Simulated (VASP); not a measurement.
## CrTeSe: single point with PBE

Slab: CrTeSe, a slab with vacuum.

```
Cr Se Te
1.0
     3.35154    0.00000    0.00000
    -1.67577    2.90252    0.00000
     0.00000    0.00000   30.75283
Cr Se Te
1 1 1
Direct
  0.33333 0.66667 0.29549
  0.66667 0.33333 0.34386
  0.66667 0.33333 0.23861
```

```json
{
 "Program": "VASP 6.6.1",
 "Task": "single point",
 "Functional": "PBE",
 "Potentials or basis": "VASP PAW PBE potentials, release 64 (Cr_pv, Se, Te)",
 "Cutoff": "520 eV",
 "k mesh": "12 × 12 × 1",
 "Occupations": "fermi-dirac, width 0.02 eV",
 "Spin": "no spin polarisation"
}
```

The largest force is 0.282 eV/Å and the band gap on the k mesh is 0.56 eV, indirect (least direct gap 0.64 eV).

Forces in eV/Å, atoms in the order of the input:
```
Cr   0.000  0.000 -0.007
Se   0.000  0.000  0.282
Te   0.000  0.000 -0.275
```

Levels at points of the mesh, in eV from the valence-band top:
```tsv
k point	band 10	band 11	band 12	band 13	band 14	band 15
(0.00, 0.00, 0.00)	-0.71	-0.71	0.00	2.61	2.61	3.54
(0.50, 0.00, 0.00)	-1.43	-0.62	-0.61	0.82	0.98	2.63
```

It took 2.1 min on 1 thread of Intel(R) Xeon(R) 6975P-C (Granite Rapids) (shared host), peak memory 0.51 GiB.

Caveat: spin-orbit coupling is left out, which moves the levels of the heavy elements. Spin polarisation is off, so any magnetic state and its effect on volume and gap are missing.
